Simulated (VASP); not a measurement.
# SnTe (Fm-3m) in VASP: a series of runs

SnTe is run at these levels: PBE; tasks: single point.

Program: VASP 6.6.1. These are calculated values, not measurements. Logs are shortened: lines on timing, memory, paths and dates and some standing lists are left out, and cuts for length are marked.

## 1. The cell of the first run

It takes space group Fm-3m (No. 225, cubic). The conventional cell has a = 6.466 Å, b = 6.466 Å, c = 6.466 Å, α = 90.00°, β = 90.00°, γ = 90.00°. Within 4.3 Å of Sn (site symmetry m-3m) lie 6 Te at 3.23 Å. Within 4.3 Å of Te (site symmetry m-3m) lie 6 Sn at 3.23 Å.

## 2. Single point, PBE

File INCAR:

```
ALGO = Normal
EDIFF = 1E-6
ENCUT = 520
GGA = PE
ISIF = 2
ISMEAR = 0
LASPH = T
LCHARG = F
LREAL = F
LWAVE = F
NBANDS = 17
NELM = 80
PREC = Accurate
SIGMA = 0.03
```

File KPOINTS:

```
k-points
0
Gamma
  10 10 10
```

File POSCAR:

```
SnTe
1.0
    0.0000000000      3.2327813382      3.2327813382
    3.2327813382      0.0000000000      3.2327813382
    3.2327813382      3.2327813382      0.0000000000
Sn Te
1 1
Direct
    0.0000000000      0.0000000000      0.0000000000
    0.5000000000      0.5000000000      0.5000000000
```

Potentials or basis: VASP PAW PBE potentials, release 64 (Sn_d, Te).

Launch:

```
$ cat potpaw_PBE.64/Sn_d/POTCAR potpaw_PBE.64/Te/POTCAR > POTCAR
$ mpirun -np 1 vasp_std > vasp.out
```

OUTCAR:

```text
EDIFF = 1E-6
   ENCUT = 520
   GGA = PE
   ISIF = 2
   ISMEAR = 0
   LASPH = T
   LREAL = F
   NELM = 80
   PREC = Accurate

 ion  position               nearest neighbor table
   1  0.000  0.000  0.000-   2 3.23   2 3.23   2 3.23   2 3.23   2 3.23   2 3.23
   2  0.500  0.500  0.500-   1 3.23   1 3.23   1 3.23   1 3.23   1 3.23   1 3.23

  LATTYP: Found a face centered cubic cell.
 ALAT       =     6.4655626764

  Lattice vectors:

 A1 = (   0.0000000000,   3.2327813382,   3.2327813382)
 A2 = (   3.2327813382,   0.0000000000,   3.2327813382)
 A3 = (   3.2327813382,   3.2327813382,   0.0000000000)

Analysis of symmetry for initial positions (statically):
=====================================================================
 Subroutine PRICEL returns:
 Original cell was already a primitive cell.

 Routine SETGRP: Setting up the symmetry group for a
 face centered cubic supercell.

 Subroutine GETGRP returns: Found 48 space group operations
 (whereof 48 operations were pure point group operations)
 out of a pool of 48 trial point group operations.

The static configuration has the point symmetry O_h .

Analysis of symmetry for dynamics (positions and initial velocities):
=====================================================================
 Subroutine PRICEL returns:
 Original cell was already a primitive cell.

 Routine SETGRP: Setting up the symmetry group for a
 face centered cubic supercell.

 Subroutine GETGRP returns: Found 48 space group operations
 (whereof 48 operations were pure point group operations)
 out of a pool of 48 trial point group operations.

The dynamic configuration has the point symmetry O_h .

 Subroutine INISYM returns: Found 48 space group operations
 (whereof 48 operations are pure point group operations),
 and found     1 'primitive' translations

----------------------------------------------------------------------------------------

                                     Primitive cell

  volume of cell :      67.5708

  direct lattice vectors                    reciprocal lattice vectors
     0.000000000  3.232781338  3.232781338    -0.154665580  0.154665580  0.154665580
     3.232781338  0.000000000  3.232781338     0.154665580 -0.154665580  0.154665580
     3.232781338  3.232781338  0.000000000     0.154665580  0.154665580 -0.154665580

  length of vectors
     4.571843213  4.571843213  4.571843213     0.267888642  0.267888642  0.267888642

  position of ions in fractional coordinates (direct lattice)
     0.000000000  0.000000000  0.000000000
     0.500000000  0.500000000  0.500000000

  ion indices of the primitive-cell ions
   primitive index   ion index
                 1           1
                 2           2

----------------------------------------------------------------------------------------

 KPOINTS: k-points

Automatic generation of k-mesh.
 Grid dimensions read from file:
 generate k-points for:   10   10   10

 Generating k-lattice:

  Cartesian coordinates                     Fractional coordinates (reciprocal lattice)
    -0.015466558  0.015466558  0.015466558     0.100000000  0.000000000  0.000000000
     0.015466558 -0.015466558  0.015466558     0.000000000  0.100000000  0.000000000
     0.015466558  0.015466558 -0.015466558     0.000000000  0.000000000  0.100000000

  Length of vectors
     0.026788864  0.026788864  0.026788864

  Shift w.r.t. Gamma in fractional coordinates (k-lattice)
     0.000000000  0.000000000  0.000000000

 Subroutine IBZKPT returns following result:
 ===========================================

 Found     47 irreducible k-points:

 Following reciprocal coordinates:
            Coordinates               Weight
  0.000000  0.000000  0.000000      1.000000
  0.100000  0.000000  0.000000      8.000000
  0.200000  0.000000  0.000000      8.000000
  0.300000  0.000000  0.000000      8.000000
  0.400000  0.000000  0.000000      8.000000
  0.500000  0.000000  0.000000      4.000000
[... 16 lines left out ...]
  0.300000  0.300000  0.000000      6.000000
  0.400000  0.300000  0.000000     24.000000
 [... further k-points ...]
   k-points           NKPTS =     47   k-points in BZ     NKDIM =     47   number of bands    NBANDS=     17
   number of dos      NEDOS =    301   number of ions     NIONS =      2
   total plane-waves  NPLWV =  46656
   dimension x,y,z NGX =    36 NGY =   36 NGZ =   36
   dimension x,y,z NGXF=    72 NGYF=   72 NGZF=   72
   ions per type =               1   1
   NGX,Y,Z   is equivalent  to a cutoff of  13.09, 13.09, 13.09 a.u.
   NGXF,Y,Z  is equivalent  to a cutoff of  26.18, 26.18, 26.18 a.u.
 SYSTEM =  unknown system
   PREC   = accura    normal or accurate (medium, high low for compatibility)
   ISTART =      0    job   : 0-new  1-cont  2-samecut
   ICHARG =      2    charge: 1-file 2-atom 10-const
   ISPIN  =      1    spin polarized calculation?
   LNONCOLLINEAR =      F non collinear calculations
   LSORBIT =      F    spin-orbit coupling
   LASPH  =      T    aspherical Exc in radial PAW
   ENCUT  =  520.0 eV  38.22 Ry    6.18 a.u.   8.50  8.50  8.50*2*pi/ulx,y,z
   NELM   =     80;   NELMIN=  2; NELMDL= -5     # of ELM steps
   EDIFF  = 0.1E-05   stopping-criterion for ELM
   LREAL  =      F    real-space projection
   EDIFFG = 0.1E-04   stopping-criterion for IOM
   NSW    =      0    number of steps for IOM
   IBRION =     -1    ionic relax: 0-MD 1-quasi-New 2-CG
   NFREE  =      0    steps in history (QN), initial steepest desc. (CG)
   ISIF   =      2    stress and relaxation
   ISYM   =      2    0-nonsym 1-usesym 2-fastsym
   POTIM  = 0.5000    time-step for ionic-motion
   TEBEG  =    0.0;   TEEND  =   0.0 temperature during run
   PSTRESS=    0.0 pullay stress
   NELECT =      20.0000    total number of electrons
   NUPDOWN=      -1.0000    fix difference up-down
   EMIN   =  10.00;   EMAX   =-10.00  energy-range for DOS
   EFERMI =   0.00;   METHOD = LEGACY
   ISMEAR =     0;   SIGMA  =   0.03  broadening in eV -4-tet -1-fermi 0-gaus
   EFERMI_NEDOS =   21; number of points for ismear=-14 and -15
   IALGO  =     38    algorithm
   IMIX   =      4    mixing-type and parameters
     AMIX     =   0.40;   BMIX     =  1.00
     AMIX_MAG =   1.60;   BMIX_MAG =  1.00
  volume/ion in A,a.u.               =      33.79       228.00
  Fermi-wavevector in a.u.,A,eV,Ry     =   1.091018  2.061725 16.195284  1.190320
  Thomas-Fermi vector in A             =   2.227254
   LORBIT       =      0    0 simple, 1 ext, 2 COOP (PROOUT), +10 PAW based schemes
   GGA     = PE    functional components
   LHFCALC =     F    Hartree Fock is set to
   AEXX    =    0.0000 exact exchange contribution
   IVDW    =     0    specifies the selected vdW correction
   LEPSILON=     F    determine dielectric tensor
   LRPA    =     F    only Hartree local field effects (RPA)
 non-spin polarized calculation
 Gauss-broadening in eV      SIGMA  =   0.03
  energy-cutoff  :      520.00
  volume of cell :       67.57
 maximum number of plane-waves:      1849
 NGX is ok and might be reduce to    36

 number of electron      20.0000004 magnetization

 Free energy of the ion-electron system (eV)
  ---------------------------------------------------
  ext. energy  EPLUGINS =         0.00000000
  ---------------------------------------------------
  free energy    TOTEN  =        -7.55964869 eV

  energy without entropy =       -7.55964643  energy(sigma->0) =       -7.55964756

 E-fermi :   6.0265     XC(G=0):  -9.1517

 val. band max:        5.9658210529   @ k =   0.5000   0.0000   0.0000
 cond. band min:       6.0871686880   @ k =   0.5000   0.0000   0.0000
 fundamental gap:      0.1213476351
 Fermi energy:         6.0264948747

 k-point     1 :       0.0000    0.0000    0.0000
  band No.  band energies     occupation
      1     -15.8574      2.00000
      2     -15.8574      2.00000
      3     -15.8556      2.00000
      4     -15.8556      2.00000
      5     -15.8556      2.00000
      6      -6.2298      2.00000
[... 9 lines left out ...]
     16      10.9148      0.00000
     17      12.8382      0.00000

 k-point     2 :       0.1000    0.0000    0.0000
  band No.  band energies     occupation
      1     -15.8577      2.00000
      2     -15.8577      2.00000
      3     -15.8555      2.00000
      4     -15.8552      2.00000
      5     -15.8552      2.00000
      6      -6.1550      2.00000
[... 9 lines left out ...]
     16      11.1091      0.00000
     17      13.4202      0.00000

 k-point     3 :       0.2000    0.0000    0.0000
  band No.  band energies     occupation
      1     -15.8586      2.00000
      2     -15.8586      2.00000
      3     -15.8552      2.00000
      4     -15.8539      2.00000
      5     -15.8539      2.00000
      6      -5.9400      2.00000
[... 9 lines left out ...]
     16      11.6566      0.00000
     17      14.7549      0.00000

 k-point     4 :       0.3000    0.0000    0.0000
  band No.  band energies     occupation
      1     -15.8597      2.00000
      2     -15.8597      2.00000
      3     -15.8548      2.00000
      4     -15.8523      2.00000
      5     -15.8523      2.00000
      6      -5.6212      2.00000
[... 9 lines left out ...]
     16      12.5219      0.00000
     17      16.2568      0.00000
[... 343 lines left out ...]
      1     -15.8598      2.00000
      2     -15.8597      2.00000
      3     -15.8544      2.00000
      4     -15.8529      2.00000
      5     -15.8517      2.00000
      6      -5.5203      2.00000
[... 9 lines left out ...]
     16      13.9409      0.00000
     17      14.4012      0.00000

 k-point    23 :       0.3000    0.3000    0.0000
  band No.  band energies     occupation
      1     -15.8643      2.00000
      2     -15.8573      2.00000
      3     -15.8552      2.00000
      4     -15.8507      2.00000
      5     -15.8507      2.00000
      6      -5.4462      2.00000
[... 9 lines left out ...]
     16      14.4348      0.00000
     17      14.4958      0.00000

 k-point    24 :       0.4000    0.3000    0.0000
  band No.  band energies     occupation
      1     -15.8656      2.00000
      2     -15.8572      2.00000
      3     -15.8553      2.00000
      4     -15.8498      2.00000
      5     -15.8495      2.00000
      6      -5.2126      2.00000
[... 9 lines left out ...]
     16      15.0141      0.00000
     17      15.4902      0.00000

 [... further k-points ...]
[... 5 lines left out ...]
  --------------------------------------------------------------------------------------
  -------------------------------------------------------------------------------------
  Total       -0.4388326     -0.4388326     -0.4388326      0.0000000      0.0000000      0.0000000
  in kB      -10.4052004    -10.4052004    -10.4052004      0.0000000      0.0000000      0.0000000
  external PRESSURE =     -10.4052004 kB  Pullay stress =       0.0000000 kB

 VOLUME and BASIS-vectors are now :
 -----------------------------------------------------------------------------
  energy-cutoff  :      520.00
  volume of cell :       67.57
      direct lattice vectors                 reciprocal lattice vectors
     0.000000000  3.232781338  3.232781338    -0.154665580  0.154665580  0.154665580
     3.232781338  0.000000000  3.232781338     0.154665580 -0.154665580  0.154665580
     3.232781338  3.232781338  0.000000000     0.154665580  0.154665580 -0.154665580

 POSITION                                       TOTAL-FORCE (eV/Angst)
 -----------------------------------------------------------------------------------
      0.00000      0.00000      0.00000         0.000000     -0.000000      0.000000
      3.23278      3.23278      3.23278        -0.000000      0.000000     -0.000000
 -----------------------------------------------------------------------------------
    total drift:                               -0.000000      0.000000      0.000000

  FREE ENERGIE OF THE ION-ELECTRON SYSTEM (eV)
  ---------------------------------------------------
  free  energy   TOTEN  =        -7.5596486933 eV

  energy  without entropy=       -7.5596464275  energy(sigma->0) =       -7.55964756
```

Wall time 23 s (1 thread of Intel Xeon 6975P-C (Granite Rapids), shared host); peak memory 0.23 GiB.

Results:

```yaml
Free_energy: -7.5596 eV
Pressure: -1.0 GPa
Band_gap_on_the_k_mesh: 0.12 eV
```

Caveat: semilocal functionals underestimate gaps, and a narrow one can read as zero; spin-orbit coupling is left out, which moves the levels of the heavy elements. A k mesh can miss the band edges.

## 3. Single point, PBE

This run uses another cell than the first one, of 34.64 Å³/atom.

File INCAR:

```
PREC = Accurate ; ENCUT = 520
EDIFF = 1E-7 ; ISMEAR = 0
SIGMA = 0.03 ; LREAL = F
LASPH = T ; NELM = 80
ALGO = Normal ; ISIF = 2
LWAVE = F ; LCHARG = F
GGA = PE ; NBANDS = 17
```

File KPOINTS:

```
Automatic mesh
0
Gamma
  10 10 10
```

File POSCAR:

```
SnTe
1.0
    0.0000000000      3.2597131673      3.2597131673
    3.2597131673      0.0000000000      3.2597131673
    3.2597131673      3.2597131673      0.0000000000
Sn Te
1 1
Direct
    0.0000000000      0.0000000000      0.0000000000
    0.5000000000      0.5000000000      0.5000000000
```

Potentials or basis: VASP PAW PBE potentials, release 64 (Sn_d, Te).

Launch:

```
$ cat potpaw_PBE.64/Sn_d/POTCAR potpaw_PBE.64/Te/POTCAR > POTCAR
$ mpirun -np 1 vasp_std > vasp.out
```

Wall time 25 s (1 thread of Intel Xeon 6975P-C (Granite Rapids), shared host); peak memory 0.23 GiB.

The run converged. Its results:

| Quantity | Value |
| --- | --- |
| Free energy | -7.5446 eV |
| Pressure | -1.9 GPa |
| Band gap on the k mesh | 0.18 eV |

Levels at points of the mesh, in eV from the valence-band top:
| k point | band 8 | band 9 | band 10 | band 11 | band 12 | band 13 |
| --- | --- | --- | --- | --- | --- | --- |
| (0.00, 0.00, 0.00) | -1.76 | -1.76 | -1.76 | 3.24 | 3.24 | 3.24 |
| (0.50, 0.00, 0.00) | -1.45 | -1.45 | 0.00 | 0.18 | 0.62 | 0.62 |
| (0.50, 0.50, 0.00) | -4.77 | -3.15 | -3.15 | 2.68 | 4.55 | 4.55 |

Caveat: semilocal functionals underestimate gaps, and a narrow one can read as zero; spin-orbit coupling is left out, which moves the levels of the heavy elements. A k mesh can miss the band edges.
